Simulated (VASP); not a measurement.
Set up this calculation in VASP 6.6.1, as the native input.

| Item | Value |
| --- | --- |
| Task | single point |
| Functional | PBEsol |
| Potentials or basis | VASP PAW PBE potentials, release 64 (Al, C) |
| Cutoff | 520 eV |
| k mesh | 9 × 7 × 1 |
| Occupations | gaussian, width 0.1 eV |
| Spin | no spin polarisation |
| Dipole correction | yes |
| Further INCAR settings | ALGO = Normal; EDIFF = 1e-06; NBANDS = 16; NELMDL = -8 |

The structure of Al4C lies in POSCAR:

```
Al4C
1.0
    2.8390753325      0.0000000000      0.0000000000
    0.0000000000      4.0150588398      0.0000000000
    0.0000000000      0.0000000000     19.7163007654
Al C
4 1
Direct
    0.5000000000      0.5000000000      0.2028778140
    0.0000000000      0.0000000000      0.2748759887
    0.5000000000      0.5000000000      0.3489712107
    0.0000000000      0.0000000000      0.4167262847
    0.3333333333      0.0000000000      0.4988590515
```

One way to write it, as run:

INCAR

```
SYSTEM = Al4C
PREC = Accurate
ENCUT = 520
EDIFF = 1E-6
ISMEAR = 0
SIGMA = 0.1
LREAL = .FALSE.
LASPH = .TRUE.
NELM = 120
ALGO = Normal
ISIF = 2
LWAVE = .FALSE.
LCHARG = .FALSE.
LDIPOL = .TRUE.
IDIPOL = 3
DIPOL = 0.5 0.5 0.348
GGA = PS
NBANDS = 16
GGA_COMPAT = .FALSE.
NELMDL = -8
```

KPOINTS

```
regular mesh
0
G
  9 7 1
  0 0 0
```

Potentials or basis: VASP PAW PBE potentials, release 64 (Al, C).

The run is started by

```bash
$ cat potpaw_PBE.64/Al/POTCAR potpaw_PBE.64/C/POTCAR > POTCAR
$ mpirun -np 1 vasp_std > vasp.out
```

Results of the run:

```
Largest force          : 1.877 eV/Å
Band gap on the k mesh : zero (bands 8 and 9 overlap by 1.27 eV)
```

Caveat: the PAW data sets were made with another functional, which shifts forces and pressure a little.

Wall time 2.9 min on 1 thread of Intel Xeon 8481C (shared host), peak memory 0.35 GiB.
